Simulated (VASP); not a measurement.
# B16P15 (a cell with a defect) in VASP: notebook

Aim: see how the results for B16P15 (a cell with a defect) move with the level of theory and the settings. Levels: LDA, r2SCAN, PBE. Tasks: single point.

Everything below comes from runs of VASP 6.6.1. Logs are shortened: lines on timing, memory, paths and dates and some standing lists are left out, and cuts for length are marked.

## 1. The cell of the first run

The cell holds a defect, 31 atoms: a = 7.878 Å, b = 7.878 Å, c = 7.878 Å, α = 109.47°, β = 109.47°, γ = 109.47°.

## 2. Single point, LDA

The input, INCAR:

```
ALGO = Normal ; EDIFF = 1E-6
ENCUT = 420 ; GGA_COMPAT = False
ISIF = 2 ; ISMEAR = -1
LASPH = True ; LCHARG = False
LREAL = Auto ; LWAVE = False
NBANDS = 82 ; NELECT = 120.0
NELM = 120 ; PREC = Accurate
SIGMA = 0.01
```

The input, KPOINTS:

```
Automatic mesh
0
Gamma
  1 1 1
  0.25 0.25 0.25
```

The input, POSCAR:

```
B16P15
1.0
   -4.5480984000      4.5480984000     -4.5480984000
    4.5480984000      4.5480984000      4.5480984000
    4.5480984000     -4.5480984000     -4.5480984000
B P
16 15
Direct
    0.0042633200     -0.0018668100      0.0028050500
    0.0043211400      0.2500258500      0.8055554400
    0.0043319000      0.5554232600      0.5002325200
    0.0042310200      0.7526348200      0.2482788600
    0.2562499100      0.0046457200      0.7520920400
    0.3097215700      0.2499836600      0.5001531800
    0.2562345100      0.5019499300      0.2548043500
    0.2496535100      0.7473888600     -0.0024346800
    0.5070513900     -0.0018799700      0.5002437800
    0.5069793300      0.2500591200      0.2482692200
    0.5015972600      0.4953588400     -0.0025273000
    0.5015212100      0.7473262300      0.7454965700
    0.6988093300     -0.0554846600      0.1946875200
    0.7524076900      0.2500454700      0.0028850500
    0.7589968600      0.5020139000      0.7521641500
    0.7523824400      0.7526936700      0.5002444100
    0.0043219200     -0.0040660200      0.7495996700
    0.5078623300      0.5041612300      0.7542897900
    0.0043089900      0.4994420600      0.2461251500
    0.0042900700      0.7501164600      0.0002822700
    0.2537143500     -0.0041680100      0.5001462400
    0.2536988100      0.2500237600      0.2460240100
    0.2583841400      0.5041231700      0.0037021800
    0.2583678700      0.7535822300      0.7543212400
    0.5007651900      0.0006176300      0.2507710700
    0.5042898500      0.2499694200      0.0001058400
    0.5043046100      0.7500034200      0.5001829800
    0.7547759700      0.0005552800     -0.0034572000
    0.7502805300      0.2501129900      0.7496368100
    0.7502443100      0.4994703200      0.5002374400
    0.7547742200      0.7463672700      0.2507337100
```

Potentials or basis: VASP PAW LDA potentials, release 64 (B, P).

Started as:

```
$ cat potpaw_LDA.64/B/POTCAR potpaw_LDA.64/P/POTCAR > POTCAR
$ mpirun -np 1 vasp_std > vasp.out
```

OUTCAR:

```text
EDIFF = 1E-6
   ENCUT = 420
   ISIF = 2
   ISMEAR = -1
   LASPH = True
   LREAL = Auto
   NELECT = 120.0
   NELM = 120
   PREC = Accurate

 ion  position               nearest neighbor table
   1  0.004  0.998  0.003-  20 1.95  22 1.96  28 1.96  17 1.99
   2  0.004  0.250  0.806-  23 1.90  29 1.90  17 1.90
   3  0.004  0.555  0.500-  24 1.90  30 1.90  19 1.90
   4  0.004  0.753  0.248-  20 1.95  21 1.96  31 1.96  19 1.99
   5  0.256  0.005  0.752-  26 1.95  21 1.96  17 1.96  24 1.99
   6  0.310  0.250  0.500-  22 1.90  21 1.90  18 1.90
   7  0.256  0.502  0.255-  27 1.95  22 1.96  19 1.96  23 1.99
   8  0.250  0.747  0.998-  20 1.95  24 1.96  23 1.96  25 1.99
   9  0.507  0.998  0.500-  27 1.95  29 1.96  25 1.96  21 1.99
  10  0.507  0.250  0.248-  26 1.95  25 1.96  30 1.96  22 1.99
  11  0.502  0.495  0.997-  26 1.95  18 1.96  23 1.96  31 1.99
  12  0.502  0.747  0.745-  27 1.95  24 1.96  18 1.96  28 1.99
  13  0.699  0.945  0.195-  25 1.90  28 1.90  31 1.90
  14  0.752  0.250  0.003-  26 1.95  28 1.96  19 1.96  29 1.99
  15  0.759  0.502  0.752-  20 1.95  29 1.96  30 1.96  18 1.99
  16  0.752  0.753  0.500-  27 1.95  17 1.96  31 1.96  30 1.99
  17  0.004  0.996  0.750-   2 1.90  16 1.96   5 1.96   1 1.99
  18  0.508  0.504  0.754-   6 1.90  11 1.96  12 1.96  15 1.99
  19  0.004  0.499  0.246-   3 1.90  14 1.96   7 1.96   4 1.99
[... 10 lines left out ...]
  30  0.750  0.499  0.500-   3 1.90  15 1.96  10 1.96  16 1.99
  31  0.755  0.746  0.251-  13 1.90   4 1.96  16 1.96  11 1.99

  LATTYP: Found a body centered cubic cell.
 ALAT       =     9.0961968000

  Lattice vectors:

 A1 = (  -4.5480984000,   4.5480984000,  -4.5480984000)
 A2 = (   4.5480984000,   4.5480984000,   4.5480984000)
 A3 = (   4.5480984000,  -4.5480984000,  -4.5480984000)

Analysis of symmetry for initial positions (statically):
=====================================================================
 Subroutine PRICEL returns:
 Original cell was already a primitive cell.

 Routine SETGRP: Setting up the symmetry group for a
 body centered cubic supercell.

 Subroutine GETGRP returns: Found  1 space group operations
 (whereof  1 operations were pure point group operations)
 out of a pool of 48 trial point group operations.

The static configuration has the point symmetry C_1 .

Analysis of symmetry for dynamics (positions and initial velocities):
=====================================================================
 Subroutine PRICEL returns:
 Original cell was already a primitive cell.

 Routine SETGRP: Setting up the symmetry group for a
 body centered cubic supercell.

 Subroutine GETGRP returns: Found  1 space group operations
 (whereof  1 operations were pure point group operations)
 out of a pool of 48 trial point group operations.

The dynamic configuration has the point symmetry C_1 .

 Subroutine INISYM returns: Found  1 space group operations
 (whereof  1 operations are pure point group operations),
 and found     1 'primitive' translations

----------------------------------------------------------------------------------------

                                     Primitive cell

  volume of cell :     376.3133

  direct lattice vectors                    reciprocal lattice vectors
    -4.548098400  4.548098400 -4.548098400     0.000000000  0.109936056 -0.109936056
     4.548098400  4.548098400  4.548098400     0.109936056  0.109936056  0.000000000
     4.548098400 -4.548098400 -4.548098400     0.109936056  0.000000000 -0.109936056

  length of vectors
     7.877537507  7.877537507  7.877537507     0.155473061  0.155473061  0.155473061

  position of ions in fractional coordinates (direct lattice)
     0.004263320  0.998133190  0.002805050
     0.004321140  0.250025850  0.805555440
     0.004331900  0.555423260  0.500232520
     0.004231020  0.752634820  0.248278860
     0.256249910  0.004645720  0.752092040
     0.309721570  0.249983660  0.500153180
[... 23 lines left out ...]
     0.750244310  0.499470320  0.500237440
     0.754774220  0.746367270  0.250733710

  ion indices of the primitive-cell ions
   primitive index   ion index
                 1           1
                 2           2
                 3           3
                 4           4
                 5           5
                 6           6
[... 23 lines left out ...]
                30          30
                31          31

----------------------------------------------------------------------------------------

 KPOINTS: Automatic mesh

Automatic generation of k-mesh.
 Grid dimensions read from file:
 generate k-points for:    1    1    1

 Generating k-lattice:

  Cartesian coordinates                     Fractional coordinates (reciprocal lattice)
     0.000000000  0.109936056 -0.109936056     1.000000000  0.000000000  0.000000000
     0.109936056  0.109936056  0.000000000     0.000000000  1.000000000  0.000000000
     0.109936056  0.000000000 -0.109936056     0.000000000  0.000000000  1.000000000

  Length of vectors
     0.155473061  0.155473061  0.155473061

  Shift w.r.t. Gamma in fractional coordinates (k-lattice)
     0.250000000  0.250000000  0.250000000

 Subroutine IBZKPT returns following result:
 ===========================================

 Found      1 irreducible k-points:

 Following reciprocal coordinates:
            Coordinates               Weight
  0.250000  0.250000  0.250000      2.000000
   k-points           NKPTS =      1   k-points in BZ     NKDIM =      1   number of bands    NBANDS=     82
   number of dos      NEDOS =    301   number of ions     NIONS =     31
   total plane-waves  NPLWV = 157464
   dimension x,y,z NGX =    54 NGY =   54 NGZ =   54
   dimension x,y,z NGXF=   108 NGYF=  108 NGZF=  108
   ions per type =              16  15
   NGX,Y,Z   is equivalent  to a cutoff of  11.40, 11.40, 11.40 a.u.
   NGXF,Y,Z  is equivalent  to a cutoff of  22.79, 22.79, 22.79 a.u.
 SYSTEM =  unknown system
   PREC   = accura    normal or accurate (medium, high low for compatibility)
   ISTART =      0    job   : 0-new  1-cont  2-samecut
   ICHARG =      2    charge: 1-file 2-atom 10-const
   ISPIN  =      1    spin polarized calculation?
   LNONCOLLINEAR =      F non collinear calculations
   LSORBIT =      F    spin-orbit coupling
   LASPH  =      T    aspherical Exc in radial PAW
   ENCUT  =  420.0 eV  30.87 Ry    5.56 a.u.  13.16 13.16 13.16*2*pi/ulx,y,z
   NELM   =    120;   NELMIN=  2; NELMDL= -5     # of ELM steps
   EDIFF  = 0.1E-05   stopping-criterion for ELM
   LREAL  =      T    real-space projection
   EDIFFG = 0.1E-04   stopping-criterion for IOM
   NSW    =      0    number of steps for IOM
[... 5 lines left out ...]
   TEBEG  =    0.0;   TEEND  =   0.0 temperature during run
   PSTRESS=    0.0 pullay stress
   NELECT =     120.0000    total number of electrons
   NUPDOWN=      -1.0000    fix difference up-down
   EMIN   =  10.00;   EMAX   =-10.00  energy-range for DOS
   EFERMI =   0.00;   METHOD = LEGACY
   ISMEAR =    -1;   SIGMA  =   0.01  broadening in eV -4-tet -1-fermi 0-gaus
   EFERMI_NEDOS =   21; number of points for ismear=-14 and -15
   IALGO  =     38    algorithm
   IMIX   =      4    mixing-type and parameters
     AMIX     =   0.40;   BMIX     =  1.00
     AMIX_MAG =   1.60;   BMIX_MAG =  1.00
  volume/ion in A,a.u.               =      12.14        81.92
  Fermi-wavevector in a.u.,A,eV,Ry     =   1.118456  2.113575 17.020110  1.250943
  Thomas-Fermi vector in A             =   2.255087
   LORBIT       =      0    0 simple, 1 ext, 2 COOP (PROOUT), +10 PAW based schemes
   GGA     = CA    functional components
   LHFCALC =     F    Hartree Fock is set to
   AEXX    =    0.0000 exact exchange contribution
   IVDW    =     0    specifies the selected vdW correction
   LEPSILON=     F    determine dielectric tensor
   LRPA    =     F    only Hartree local field effects (RPA)
 non-spin polarized calculation
  energy-cutoff  :      420.00
  volume of cell :      376.31
 maximum number of plane-waves:      7416
 NGX is ok and might be reduce to    54
   NGX = 27   NGY = 27   NGZ = 27

 number of electron     120.0000000 magnetization

 Free energy of the ion-electron system (eV)
  ---------------------------------------------------
  ext. energy  EPLUGINS =         0.00000000
  ---------------------------------------------------
  free energy    TOTEN  =      -236.89243663 eV

  energy without entropy =     -236.89243663  energy(sigma->0) =     -236.89243663

 E-fermi :   5.9900     XC(G=0): -10.6797

 val. band max:        5.6829012979   @ k =   0.2500   0.2500   0.2500
 cond. band min:       6.3168044034   @ k =   0.2500   0.2500   0.2500
 fundamental gap:      0.6339031054
 Fermi energy:         5.9900146970

 k-point     1 :       0.2500    0.2500    0.2500
  band No.  band energies     occupation
      1      -7.4501      2.00000
      2      -7.4495      2.00000
      3      -7.4493      2.00000
      4      -6.9790      2.00000
      5      -4.9113      2.00000
      6      -4.9109      2.00000
[... 64 lines left out ...]
     71       9.8448      0.00000
     72       9.8456      0.00000
 [bands above 72 left out]

------------------------ aborting loop because EDIFF is reached ----------------------------------------

  FORCE on cell =-STRESS in cart. coord.  units (eV):
  Direction    XX          YY          ZZ          XY          YZ          ZX
  --------------------------------------------------------------------------------------
  -------------------------------------------------------------------------------------
  Total      -37.6590088    -37.6720640    -37.6635098      0.0142031     -0.0151860     -0.0038950
  in kB     -160.3355845   -160.3911678   -160.3547479      0.0604707     -0.0646552     -0.0165831
  external PRESSURE =    -160.3605001 kB  Pullay stress =       0.0000000 kB

 VOLUME and BASIS-vectors are now :
 -----------------------------------------------------------------------------
  energy-cutoff  :      420.00
  volume of cell :      376.31
      direct lattice vectors                 reciprocal lattice vectors
    -4.548098400  4.548098400 -4.548098400     0.000000000  0.109936056 -0.109936056
     4.548098400  4.548098400  4.548098400     0.109936056  0.109936056  0.000000000
     4.548098400 -4.548098400 -4.548098400     0.109936056  0.000000000 -0.109936056

 POSITION                                       TOTAL-FORCE (eV/Angst)
 -----------------------------------------------------------------------------------
      4.53298      4.54624      4.50746        -0.000868     -0.007030     -0.006006
      4.78123     -2.50695     -2.54626         0.064061     -0.061600     -0.061985
      4.78152      0.27071      0.23131         0.062136      0.060619      0.064960
      4.53301      2.31310      2.27462        -0.001530      0.006884      0.004004
      2.27627     -2.23401     -4.56491         0.001907     -0.001884     -0.001151
      2.00305      0.27085     -2.54644        -0.061280      0.062373     -0.061786
[... 23 lines left out ...]
      1.13458      3.40870     -3.41567         0.003010      0.021028      0.008835
      1.10213      5.68698     -1.17860        -0.001415      0.001275      0.022175
 -----------------------------------------------------------------------------------
    total drift:                                0.000316      0.000857     -0.000768

  FREE ENERGIE OF THE ION-ELECTRON SYSTEM (eV)
  ---------------------------------------------------
  free  energy   TOTEN  =      -236.8924366256 eV

  energy  without entropy=     -236.8924366256  energy(sigma->0) =     -236.89243663
```

Run time: 49 s. Hardware: 1 thread of Intel Xeon (Emerald Rapids), shared host; peak memory 0.29 GiB.

Results:

* Free energy: -236.8924 eV
* Largest force: 0.108 eV/Å

Forces in eV/Å, atoms in the order of the input:
```
B   -0.001 -0.007 -0.006
B    0.064 -0.062 -0.062
B    0.062  0.061  0.065
B   -0.002  0.007  0.004
B    0.002 -0.002 -0.001
B   -0.061  0.062 -0.062
B    0.003  0.004  0.000
B   -0.002 -0.001  0.001
B   -0.004 -0.002  0.002
B   -0.007  0.004  0.003
B   -0.001 -0.002  0.001
B   -0.003  0.001 -0.005
B   -0.061 -0.060  0.061
B    0.002 -0.003  0.005
B    0.007  0.001  0.001
B    0.000  0.000  0.006
P    0.020 -0.005 -0.004
P   -0.026  0.002 -0.004
P    0.018  0.005  0.004
P   -0.008  0.001  0.000
P    0.001  0.027 -0.003
P   -0.003  0.003 -0.027
P    0.007 -0.020 -0.005
P    0.003  0.005  0.018
P   -0.022 -0.006  0.002
P    0.009  0.000 -0.005
P    0.002  0.002  0.003
P   -0.003 -0.022 -0.002
P    0.003 -0.014 -0.023
P    0.003  0.021  0.009
P   -0.001  0.001  0.022
```

Caveat: the k points lie up to 0.98 Å⁻¹ apart, too coarse for converged energies, forces and pressures; the cell carries a net charge on a neutralising background, which shifts energy and pressure; the cell is charged against a uniform background, so pressure and absolute levels hang on convention.

## 3. Single point, r2SCAN

The input, POSCAR:

```
B16P15
1.0
   -4.5480984000      4.5480984000     -4.5480984000
    4.5480984000      4.5480984000      4.5480984000
    4.5480984000     -4.5480984000     -4.5480984000
B P
16 15
Direct
    0.0013703900     -0.0003292600      0.0006586800
    0.0013743000      0.2503186100      0.7750507800
    0.0013792200      0.5251680000      0.5001692600
    0.0013686300      0.7507753800      0.2495424200
    0.2520095400      0.0014134500      0.7508339800
    0.2763239400      0.2502894100      0.5001675300
    0.2520173000      0.5009603800      0.2512953900
    0.2502490000      0.7498237700     -0.0002935200
    0.5018518100     -0.0003342100      0.5002007800
    0.5018498500      0.2503167200      0.2495575000
    0.5009058600      0.4991954900     -0.0002724100
    0.5009075500      0.7498443600      0.7490928500
    0.7264308500     -0.0246306400      0.2252706600
    0.7507436800      0.2503195900      0.0006680700
    0.7524787600      0.5009407300      0.7508176200
    0.7507447200      0.7507931800      0.5002017400
    0.0013705300     -0.0011156000      0.7477882200
    0.5004321800      0.5017709000      0.7516539900
    0.0013726300      0.4979141100      0.2487551000
    0.0013695400      0.7502997300      0.0001776100
    0.2489811800     -0.0011499400      0.5001913300
    0.2489778800      0.2503145500      0.2487357800
    0.2527972500      0.5017422800     -0.0007798300
    0.2527965900      0.7493323300      0.7516206200
    0.5023124200      0.0027002900      0.2525849400
    0.5013701500      0.2502995000      0.0001850600
    0.5013797600      0.7503052500      0.5001903500
    0.7537739400      0.0027192400      0.0011547600
    0.7499403500      0.2503137500      0.7477917900
    0.7499450000      0.4979128300      0.5001912600
    0.7537640500      0.7512629400      0.2525912600
```

The input, INCAR.step1:

```
SYSTEM = B16P15
PREC = Accurate
ENCUT = 460
ISMEAR = -1
SIGMA = 0.01
LREAL = Auto
LASPH = .TRUE.
NELM = 120
NBANDS = 82
NELECT = 122.0
GGA = PE
ALGO = Normal
EDIFF = 1E-5
LWAVE = .TRUE.
LCHARG = .FALSE.
GGA_COMPAT = .FALSE.
```

The input, INCAR.step2:

```
SYSTEM = B16P15
PREC = Accurate
ENCUT = 460
EDIFF = 1E-6
ISMEAR = -1
SIGMA = 0.01
LREAL = Auto
LASPH = .TRUE.
NELM = 120
ALGO = Normal
ISIF = 2
LWAVE = .FALSE.
LCHARG = .FALSE.
METAGGA = R2SCAN
LMIXTAU = .TRUE.
NBANDS = 82
NELECT = 122.0
ISTART = 1
GGA_COMPAT = .FALSE.
```

KPOINTS is that of step 2.

Potentials or basis: VASP PAW PBE potentials, release 64 (B, P).

Started as:

```
$ cat potpaw_PBE.64/B/POTCAR potpaw_PBE.64/P/POTCAR > POTCAR
$ cp INCAR.step1 INCAR
$ mpirun -np 1 vasp_std > vasp.out
$ cp INCAR.step2 INCAR
$ mpirun -np 1 vasp_std > vasp.out
```

Run time: 3.4 min. Hardware: 1 thread of Intel Xeon (Emerald Rapids), shared host; peak memory 0.45 GiB.

The run converged. Its results:

```yaml
Free_energy: -268.6841 eV
Largest_force: 0.054 eV/Å
```

Forces on the atoms (eV/Å):
```
B    0.008  0.002  0.000
B    0.031 -0.032 -0.031
B    0.034  0.029  0.030
B    0.009  0.000 -0.002
B   -0.002  0.000  0.010
B   -0.026  0.030 -0.031
B   -0.001 -0.010  0.001
B   -0.009  0.002 -0.002
B    0.001  0.010  0.003
B    0.000 -0.001 -0.009
B    0.001  0.002  0.010
B    0.000 -0.008  0.000
B   -0.030 -0.028  0.032
B   -0.002  0.002 -0.009
B   -0.009 -0.001  0.002
B   -0.003  0.010 -0.002
P    0.031  0.008  0.008
P   -0.032 -0.010  0.009
P    0.029 -0.009 -0.006
P    0.000  0.000 -0.001
P    0.009  0.025  0.009
P    0.008 -0.009 -0.026
P   -0.008 -0.027  0.007
P   -0.007 -0.008  0.027
P   -0.032  0.006 -0.007
P    0.000  0.001 -0.002
P    0.000  0.000 -0.001
P    0.008 -0.028 -0.008
P   -0.009  0.006 -0.030
P   -0.009  0.030 -0.008
P    0.008  0.008  0.028
```

Levels at points of the mesh, in eV from the Fermi level:
```csv
k point,band 58,band 59,band 60,band 61,band 62,band 63,band 64,band 65
"(0.25, 0.25, 0.25)",-0.64,-0.64,-0.64,-0.30,2.10,2.10,2.10,3.40
```

Caveat: the k points lie up to 0.98 Å⁻¹ apart, too coarse for converged energies, forces and pressures; the cell carries a net charge on a neutralising background, which shifts energy and pressure; the cell is charged against a uniform background, so pressure and absolute levels hang on convention; the PAW data sets were made with another functional, which shifts forces and pressure a little.

(Continued in part 2 of 2.)
